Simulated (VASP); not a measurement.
Runs of VASP 6.6.1 on Sc. The structure is that of space group Im-3m (No. 229), or close to it. The cells are those of the table. This isn't the form of Sc at room conditions, which is hcp.

```csv
task,cell,k mesh,gap on the mesh (eV),pressure (GPa)
single point,"a = 3.175 Å, angles 109.5°, 1 atom",13 × 13 × 13,none,2.2
single point,"a = 3.219 Å, angles 109.5°, 1 atom",12 × 12 × 12,none,0.0
single point,"a = 3.219 Å, angles 109.5°, 1 atom",13 × 13 × 13,none,0.0
single point,"a = 3.085 Å, angles 109.5°, 1 atom",13 × 13 × 13,none,(a)
single point,"a = 3.302 Å, angles 109.5°, 1 atom",13 × 13 × 13,none,-3.4
relaxation of cell and atoms,"relaxed from a = 3.191 Å, angles 109.5°, 1 atom",12 × 12 × 12,none,0.0
single point,"a = 3.343 Å, angles 109.5°, 1 atom",13 × 13 × 13,none,-4.7
```

Alike in all rows: level revPBE; potentials or basis VASP PAW PBE potentials, release 64 (Sc_sv); no spin polarisation; cutoff (eV) 500; smearing fermi-dirac 0.1 eV.

**Question.** Fill in the values left out.

**Answer.** (a) 7.9.

Caveats: the PAW data sets were made with another functional, which shifts forces and pressure a little; the cell stands under tension (at least some runs); the cell stands under pressure (at least some runs).

A gap of «none» marks levels without a gap at the run's occupations.

Wall-clock times: revPBE single point (4 runs), 10 to 12 s each; revPBE cell relaxation, 19 s. They ran on one MPI rank of Intel Xeon Platinum 8259CL (Skylake/Cascade Lake). Launch command: `mpirun -np 1 vasp_std > vasp.out`. This isn't a like-for-like benchmark. The hosts were shared with other jobs.
